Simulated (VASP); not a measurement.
# Cu (Fm-3m) in VASP: single point with PBE+D3(BJ)

Aim: the single point of Cu with PBE+D3(BJ).

Everything below comes from runs of VASP 6.6.1. Logs are shortened: lines on timing, memory, paths and dates and some standing lists are left out, and cuts for length are marked.

## Step 1: The cell of the first run

It takes space group Fm-3m (No. 225, cubic). The conventional cell has a = 3.562 Å, b = 3.562 Å, c = 3.562 Å, α = 90.00°, β = 90.00°, γ = 90.00°. Within 3.3 Å of Cu (site symmetry m-3m) lie 12 Cu at 2.52 Å.

## Step 2: Single point, PBE+D3(BJ)

The input, INCAR:

```
PREC = Accurate
ENCUT = 600
EDIFF = 1E-6
ISMEAR = 0
SIGMA = 0.1
LREAL = False
LASPH = True
NELM = 120
ALGO = Normal
ISIF = 2
LWAVE = False
LCHARG = False
GGA = PE
IVDW = 12
NBANDS = 12
GGA_COMPAT = False
```

The input, KPOINTS:

```
regular mesh
0
Gamma
  20 20 20
```

The input, POSCAR:

```
Cu
1.0
    0.0000000000      1.7812108197      1.7812108197
    1.7812108197      0.0000000000      1.7812108197
    1.7812108197      1.7812108197      0.0000000000
Cu
1
Direct
    0.0000000000      0.0000000000      0.0000000000
```

Potentials or basis: VASP PAW PBE potentials, release 64 (Cu).

Started as:

```console
cat potpaw_PBE.64/Cu/POTCAR > POTCAR
mpirun -np 1 vasp_std > vasp.out
```

OUTCAR:

```text
PREC = Accurate
   ENCUT = 600
   EDIFF = 1E-6
   ISMEAR = 0
   LREAL = False
   LASPH = True
   NELM = 120
   ISIF = 2
   GGA = PE
   IVDW = 12
 IVDW          = 12

 ion  position               nearest neighbor table
   1  0.000  0.000  0.000-

  LATTYP: Found a face centered cubic cell.
 ALAT       =     3.5624216394

  Lattice vectors:

 A1 = (   0.0000000000,   1.7812108197,   1.7812108197)
 A2 = (   1.7812108197,   0.0000000000,   1.7812108197)
 A3 = (   1.7812108197,   1.7812108197,   0.0000000000)

Analysis of symmetry for initial positions (statically):
=====================================================================
 Subroutine PRICEL returns:
 Original cell was already a primitive cell.

 Routine SETGRP: Setting up the symmetry group for a
 face centered cubic supercell.

 Subroutine GETGRP returns: Found 48 space group operations
 (whereof 48 operations were pure point group operations)
 out of a pool of 48 trial point group operations.

The static configuration has the point symmetry O_h .

Analysis of symmetry for dynamics (positions and initial velocities):
=====================================================================
 Subroutine PRICEL returns:
 Original cell was already a primitive cell.

 Routine SETGRP: Setting up the symmetry group for a
 face centered cubic supercell.

 Subroutine GETGRP returns: Found 48 space group operations
 (whereof 48 operations were pure point group operations)
 out of a pool of 48 trial point group operations.

The dynamic configuration has the point symmetry O_h .

 Subroutine INISYM returns: Found 48 space group operations
 (whereof 48 operations are pure point group operations),
 and found     1 'primitive' translations

----------------------------------------------------------------------------------------

                                     Primitive cell

  volume of cell :      11.3025

  direct lattice vectors                    reciprocal lattice vectors
     0.000000000  1.781210820  1.781210820    -0.280707929  0.280707929  0.280707929
     1.781210820  0.000000000  1.781210820     0.280707929 -0.280707929  0.280707929
     1.781210820  1.781210820  0.000000000     0.280707929  0.280707929 -0.280707929

  length of vectors
     2.519012499  2.519012499  2.519012499     0.486200395  0.486200395  0.486200395

  position of ions in fractional coordinates (direct lattice)
     0.000000000  0.000000000  0.000000000

  ion indices of the primitive-cell ions
   primitive index   ion index
                 1           1

----------------------------------------------------------------------------------------
[... 82 lines left out ...]
   NUPDOWN=      -1.0000    fix difference up-down
   EMIN   =  10.00;   EMAX   =-10.00  energy-range for DOS
   EFERMI =   0.00;   METHOD = LEGACY
   ISMEAR =     0;   SIGMA  =   0.10  broadening in eV -4-tet -1-fermi 0-gaus
   EFERMI_NEDOS =   21; number of points for ismear=-14 and -15
   IALGO  =     38    algorithm
   IMIX   =      4    mixing-type and parameters
     AMIX     =   0.40;   BMIX     =  1.00
     AMIX_MAG =   1.60;   BMIX_MAG =  1.00
  volume/ion in A,a.u.               =      11.30        76.27
  Fermi-wavevector in a.u.,A,eV,Ry     =   1.622359  3.065815 35.811215  2.632050
  Thomas-Fermi vector in A             =   2.715985
   LORBIT       =      0    0 simple, 1 ext, 2 COOP (PROOUT), +10 PAW based schemes
   GGA     = PE    functional components
   LHFCALC =     F    Hartree Fock is set to
   AEXX    =    0.0000 exact exchange contribution
   IVDW    =    12    specifies the selected vdW correction
   LEPSILON=     F    determine dielectric tensor
   LRPA    =     F    only Hartree local field effects (RPA)
 non-spin polarized calculation
 Gauss-broadening in eV      SIGMA  =   0.10
  energy-cutoff  :      600.00
  volume of cell :       11.30
 maximum number of plane-waves:       388
   NGX =  9   NGY =  9   NGZ =  9

 number of electron      11.0000013 magnetization

 Free energy of the ion-electron system (eV)
  ---------------------------------------------------
  ext. energy  EPLUGINS =         0.00000000
  ---------------------------------------------------
  free energy    TOTEN  =        -3.70934308 eV

  energy without entropy =       -3.70807826  energy(sigma->0) =       -3.70871067

 E-fermi :   8.1209     XC(G=0): -12.9830

 val. band max:        8.0695423971   @ k =   0.4500   0.3000   0.0000
 cond. band min:       8.1222631009   @ k =   0.5000   0.2500   0.1000
 fundamental gap:      0.0527207038
 Fermi energy:         8.1208721861

 k-point     1 :       0.0000    0.0000    0.0000
  band No.  band energies     occupation
      1      -1.5481      2.00000
      2       4.9789      2.00000
      3       4.9789      2.00000
      4       4.9789      2.00000
      5       5.8592      2.00000
      6       5.8592      2.00000
      7      31.0879      0.00000
      8      34.0779      0.00000
      9      34.0779      0.00000
     10      34.0779      0.00000
     11      36.6139      0.00000
     12      36.6139      0.00000
[... 331 lines left out ...]
 k-point    24 :      -0.3500    0.0500    0.0000
  band No.  band energies     occupation
      1       2.3541      2.00000
      2       5.0053      2.00000
      3       5.0482      2.00000
      4       5.1717      2.00000
      5       6.1956      2.00000
      6       6.4932      2.00000
      7      15.6906      0.00000
      8      28.4403      0.00000
      9      30.8186      0.00000
     10      32.0466      0.00000
     11      34.2472      0.00000
     12      36.0608      0.00000

 [... further k-points ...]

------------------------ aborting loop because EDIFF is reached ----------------------------------------

 Edisp (eV)   -0.61025

 E8    (eV) :    -0.2618

  FORCE on cell =-STRESS in cart. coord.  units (eV):
  Direction    XX          YY          ZZ          XY          YZ          ZX
  --------------------------------------------------------------------------------------
  -------------------------------------------------------------------------------------
  Total       0.05281     0.05281     0.05281    -0.00000    -0.00000     0.00000
  in kB       7.48536     7.48536     7.48536    -0.00000    -0.00000     0.00000
  external pressure =        7.49 kB  Pullay stress =        0.00 kB

 VOLUME and BASIS-vectors are now :
 -----------------------------------------------------------------------------
  energy-cutoff  :      600.00
  volume of cell :       11.30
      direct lattice vectors                 reciprocal lattice vectors
     0.000000000  1.781210820  1.781210820    -0.280707929  0.280707929  0.280707929
     1.781210820  0.000000000  1.781210820     0.280707929 -0.280707929  0.280707929
     1.781210820  1.781210820  0.000000000     0.280707929  0.280707929 -0.280707929

 POSITION                                       TOTAL-FORCE (eV/Angst)
 -----------------------------------------------------------------------------------
      0.00000      0.00000      0.00000         0.000000     -0.000000      0.000000
 -----------------------------------------------------------------------------------
    total drift:                                0.000000      0.000000      0.000000

  FREE ENERGIE OF THE ION-ELECTRON SYSTEM (eV)
  ---------------------------------------------------
  free  energy   TOTEN  =        -4.3195915257 eV

  energy  without entropy=       -4.3183267025  energy(sigma->0) =       -4.31895911
```

OSZICAR:

```text
N       E                     dE             d eps       ncg     rms          rms(c)
DAV:   1     0.466680041020E+02    0.46668E+02   -0.58930E+03  6768   0.174E+03
DAV:   2    -0.303926917852E+01   -0.49707E+02   -0.45807E+02  6296   0.221E+02
DAV:   3    -0.461878154270E+01   -0.15795E+01   -0.15541E+01  7284   0.438E+01
DAV:   4    -0.462909195843E+01   -0.10310E-01   -0.10309E-01  6968   0.314E+00
DAV:   5    -0.462918354986E+01   -0.91591E-04   -0.91591E-04  7336   0.296E-01    0.773E+00
DAV:   6    -0.405550322213E+01    0.57368E+00   -0.13871E+01  7340   0.724E+01    0.365E+00
DAV:   7    -0.372347294925E+01    0.33203E+00   -0.21034E+00  7316   0.281E+01    0.634E-01
DAV:   8    -0.371055754413E+01    0.12915E-01   -0.46726E-03  7960   0.790E-01    0.262E-01
DAV:   9    -0.370934021554E+01    0.12173E-02   -0.72594E-03  7880   0.152E+00    0.275E-02
DAV:  10    -0.370934439224E+01   -0.41767E-05   -0.28439E-05  8976   0.881E-02    0.817E-03
DAV:  11    -0.370934293402E+01    0.14582E-05   -0.93042E-07  5096   0.187E-02    0.246E-04
DAV:  12    -0.370934308103E+01   -0.14701E-06   -0.55226E-08  3652   0.286E-03
   1 F= -.43195915E+01 E0= -.43189591E+01  d E =-.126482E-02
```

Run time: 22 s. Hardware: 1 thread of Intel Xeon 8481C, shared host; peak memory 0.17 GiB.

What came out:

```
Free energy                : -4.3196 eV
Pressure                   : 0.7 GPa
Band gap on the k mesh     : zero (an odd number of electrons rules out a gap without spin polarisation)
Dispersion energy per atom : -0.610 eV
```

The gap in the log of VASP goes by the Fermi energy; the results here count the filled bands.